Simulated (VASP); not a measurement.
# Ti4O in VASP: single point with PBE

Aim: the single point of Ti4O with PBE.

All numbers are computed with VASP 6.6.1; they aren't measurements. Logs are shortened: lines on timing, memory, paths and dates and some standing lists are left out, and cuts for length are marked.

## (1) The cell of the first run

The cell holds a slab with vacuum, 5 atoms: a = 3.255 Å, b = 3.255 Å, c = 20.179 Å, α = 90.00°, β = 90.00°, γ = 90.00°.

## (2) Single point, PBE

INCAR reads:

```
SYSTEM = Ti4O
PREC = Accurate
ENCUT = 1000
EDIFF = 1E-6
ISMEAR = 0
SIGMA = 0.1
LREAL = .False.
LASPH = .True.
NELM = 120
ALGO = Normal
ISIF = 2
LWAVE = .False.
LCHARG = .True.
LDIPOL = .True.
IDIPOL = 3
DIPOL = 0.5 0.5 0.355
GGA = PE
LELF = .True.
LVHAR = .True.
LVACPOTAV = .True.
NBANDS = 35
GGA_COMPAT = .False.
NELMDL = -8
```

KPOINTS reads:

```
Automatic mesh
0
Gamma
  8 8 1
  0 0 0
```

POSCAR reads:

```
Ti4O
1.0
    3.2553359278      0.0000000000      0.0000000000
    0.0000000000      3.2553359278      0.0000000000
    0.0000000000      0.0000000000     20.1793674396
Ti O
4 1
Direct
    0.5000000000      0.5000000000      0.1982222690
    0.0000000000      0.0000000000      0.2788822782
    0.5000000000      0.5000000000      0.3551865237
    0.0000000000      0.0000000000      0.4301109767
    0.0000000000      0.0000000000      0.5101747421
```

Potentials or basis: VASP PAW PBE potentials, release 64 (Ti_sv, O_h).

On the command line:

```
cat potpaw_PBE.64/Ti_sv/POTCAR potpaw_PBE.64/O_h/POTCAR > POTCAR
mpirun -np 1 vasp_std > vasp.out
```

OUTCAR:

```text
SYSTEM = Ti4O
   PREC = Accurate
   ENCUT = 1000
   EDIFF = 1E-6
   ISMEAR = 0
   LREAL = .False.
   LASPH = .True.
   NELM = 120
   ISIF = 2
   GGA = PE
   NELMDL = -8

 ion  position               nearest neighbor table
   1  0.500  0.500  0.198-   2 2.82   2 2.82   2 2.82   2 2.82
   2  0.000  0.000  0.279-   3 2.77   3 2.77   3 2.77   3 2.77   1 2.82   1 2.82   1 2.82   1 2.82

   3  0.500  0.500  0.355-   4 2.75   4 2.75   4 2.75   4 2.75   2 2.77   2 2.77   2 2.77   2 2.77

   4  0.000  0.000  0.430-   5 1.62   3 2.75   3 2.75   3 2.75   3 2.75
   5  0.000  0.000  0.510-   4 1.62

  LATTYP: Found a simple tetragonal cell.
 ALAT       =     3.2553359278
 C/A-ratio  =     6.1988587007

  Lattice vectors:

 A1 = (   3.2553359278,   0.0000000000,   0.0000000000)
 A2 = (   0.0000000000,   3.2553359278,   0.0000000000)
 A3 = (   0.0000000000,   0.0000000000,  20.1793674396)

Analysis of symmetry for initial positions (statically):
=====================================================================
 Subroutine PRICEL returns:
 Original cell was already a primitive cell.

 Routine SETGRP: Setting up the symmetry group for a
 simple tetragonal supercell.

 Subroutine GETGRP returns: Found  8 space group operations
 (whereof  8 operations were pure point group operations)
 out of a pool of 16 trial point group operations.

The static configuration has the point symmetry C_4v.

Analysis of symmetry for dynamics (positions and initial velocities):
=====================================================================
 Subroutine PRICEL returns:
 Original cell was already a primitive cell.

 Routine SETGRP: Setting up the symmetry group for a
 simple tetragonal supercell.

 Subroutine GETGRP returns: Found  8 space group operations
 (whereof  8 operations were pure point group operations)
 out of a pool of 16 trial point group operations.

The dynamic configuration has the point symmetry C_4v.

 Subroutine INISYM returns: Found  8 space group operations
 (whereof  8 operations are pure point group operations),
 and found     1 'primitive' translations

----------------------------------------------------------------------------------------

                                     Primitive cell

  volume of cell :     213.8450

[... 87 lines left out ...]
   NSW    =      0    number of steps for IOM
   IBRION =     -1    ionic relax: 0-MD 1-quasi-New 2-CG
   NFREE  =      0    steps in history (QN), initial steepest desc. (CG)
   ISIF   =      2    stress and relaxation
   ISYM   =      2    0-nonsym 1-usesym 2-fastsym
   POTIM  = 0.5000    time-step for ionic-motion
   TEBEG  =    0.0;   TEEND  =   0.0 temperature during run
   PSTRESS=    0.0 pullay stress
   NELECT =      54.0000    total number of electrons
   NUPDOWN=      -1.0000    fix difference up-down
   EMIN   =  10.00;   EMAX   =-10.00  energy-range for DOS
   EFERMI =   0.00;   METHOD = LEGACY
   ISMEAR =     0;   SIGMA  =   0.10  broadening in eV -4-tet -1-fermi 0-gaus
   EFERMI_NEDOS =   21; number of points for ismear=-14 and -15
   IALGO  =     38    algorithm
   IMIX   =      4    mixing-type and parameters
     AMIX     =   0.40;   BMIX     =  1.00
     AMIX_MAG =   1.60;   BMIX_MAG =  1.00
  volume/ion in A,a.u.               =      42.77       288.62
  Fermi-wavevector in a.u.,A,eV,Ry     =   1.034760  1.955413 14.568147  1.070729
  Thomas-Fermi vector in A             =   2.169071
   LORBIT       =      0    0 simple, 1 ext, 2 COOP (PROOUT), +10 PAW based schemes
   GGA     = PE    functional components
   LHFCALC =     F    Hartree Fock is set to
   AEXX    =    0.0000 exact exchange contribution
   IVDW    =     0    specifies the selected vdW correction
   LEPSILON=     F    determine dielectric tensor
   LRPA    =     F    only Hartree local field effects (RPA)
 non-spin polarized calculation
 Gauss-broadening in eV      SIGMA  =   0.10
  energy-cutoff  :     1000.00
  volume of cell :      213.85
 maximum number of plane-waves:     15401
 NGX is ok and might be reduce to    36

 dipolmoment           0.000000      0.000000     -0.253419 electrons x Angstroem

 number of electron      54.0000001 magnetization

 dipolmoment           0.000000      0.000000      0.308449 electrons x Angstroem

 Free energy of the ion-electron system (eV)
  ---------------------------------------------------
  ext. energy  EPLUGINS =         0.00000000
  ---------------------------------------------------
  free energy    TOTEN  =       -36.09896949 eV

  energy without entropy =      -36.05078733  energy(sigma->0) =      -36.07487841

 E-fermi :  -1.0526     XC(G=0):  -5.0791

 val. band max:       -1.0683365957   @ k =   0.3750   0.3750   0.0000
 cond. band min:      -1.0417946221   @ k =   0.5000   0.0000   0.0000
 fundamental gap:      0.0265419736
 Fermi energy:        -1.0526096132

 k-point     1 :       0.0000    0.0000    0.0000
  band No.  band energies     occupation
      1     -58.1710      2.00000
      2     -57.4496      2.00000
      3     -57.3152      2.00000
      4     -57.1584      2.00000
      5     -34.5368      2.00000
      6     -34.3165      2.00000
[... 559 lines left out ...]
     34       1.5137      0.00000
     35       1.8842      0.00000

------------------------ aborting loop because EDIFF is reached ----------------------------------------

  FORCE on cell =-STRESS in cart. coord.  units (eV):
  Direction    XX          YY          ZZ          XY          YZ          ZX
  --------------------------------------------------------------------------------------
  -------------------------------------------------------------------------------------
  Total        0.2883840      0.2883840      2.0944055      0.0000000      0.0000000      0.0000000
  in kB        2.1606407      2.1606407     15.6917787      0.0000000      0.0000000      0.0000000
  external PRESSURE =       6.6710200 kB  Pullay stress =       0.0000000 kB

 VOLUME and BASIS-vectors are now :
 -----------------------------------------------------------------------------
  energy-cutoff  :     1000.00
  volume of cell :      213.85
      direct lattice vectors                 reciprocal lattice vectors
     3.255335928  0.000000000  0.000000000     0.307187959  0.000000000  0.000000000
     0.000000000  3.255335928  0.000000000     0.000000000  0.307187959  0.000000000
     0.000000000  0.000000000 20.179367440     0.000000000  0.000000000  0.049555567

 POSITION                                       TOTAL-FORCE (eV/Angst)
 -----------------------------------------------------------------------------------
      1.62767      1.62767      4.00000        -0.000000     -0.000000      0.681659
      0.00000      0.00000      5.62767        -0.000000      0.000000     -0.744457
      1.62767      1.62767      7.16744         0.000000      0.000000     -1.751999
      0.00000      0.00000      8.67937        -0.000000      0.000000      1.610611
      0.00000      0.00000     10.29500        -0.000000      0.000000      0.204185
 -----------------------------------------------------------------------------------
    total drift:                                0.000000      0.000000      0.000564

  FREE ENERGIE OF THE ION-ELECTRON SYSTEM (eV)
  ---------------------------------------------------
  free  energy   TOTEN  =       -36.0989694918 eV

  energy  without entropy=      -36.0507873263  energy(sigma->0) =      -36.07487841

 vacuum level on the upper side and lower side of the slab         7.467         2.201
```

OSZICAR:

```text
N       E                     dE             d eps       ncg     rms          rms(c)
DAV:   1     0.862406389705E+03    0.86241E+03   -0.37822E+04  1106   0.239E+03
DAV:   2     0.882089740907E+02   -0.77420E+03   -0.76111E+03  1097   0.614E+02
DAV:   3    -0.237462940857E+02   -0.11196E+03   -0.10807E+03  1828   0.183E+02
[... 27 lines left out ...]
DAV:  31    -0.360989544915E+02   -0.57909E-05   -0.29360E-06  1011   0.943E-03    0.230E-03
DAV:  32    -0.360989624261E+02   -0.79346E-05   -0.83053E-07   748   0.521E-03    0.124E-03
DAV:  33    -0.360989661166E+02   -0.36906E-05   -0.24457E-07   682   0.364E-03    0.108E-03
DAV:  34    -0.360989690654E+02   -0.29488E-05   -0.44048E-07   674   0.350E-03    0.188E-03
DAV:  35    -0.360989694918E+02   -0.42637E-06   -0.22486E-07   682   0.329E-03
   1 F= -.36098969E+02 E0= -.36074878E+02  d E =-.481822E-01
```

Run time: 7.9 min. Hardware: 1 thread of AMD EPYC 9R45 (Zen 5), shared host; peak memory 0.68 GiB.

What came out:

| Property | Result |
| --- | --- |
| Free energy | -36.0990 eV |
| Largest force | 1.752 eV/Å |
| Band gap on the k mesh | zero (bands 27 and 28 overlap by 0.64 eV) |

Forces on the atoms (eV/Å):
```
Ti   0.000  0.000  0.682
Ti   0.000  0.000 -0.744
Ti   0.000  0.000 -1.752
Ti   0.000  0.000  1.611
O    0.000  0.000  0.204
```

The gap in the log of VASP goes by the Fermi energy; the results here count the filled bands.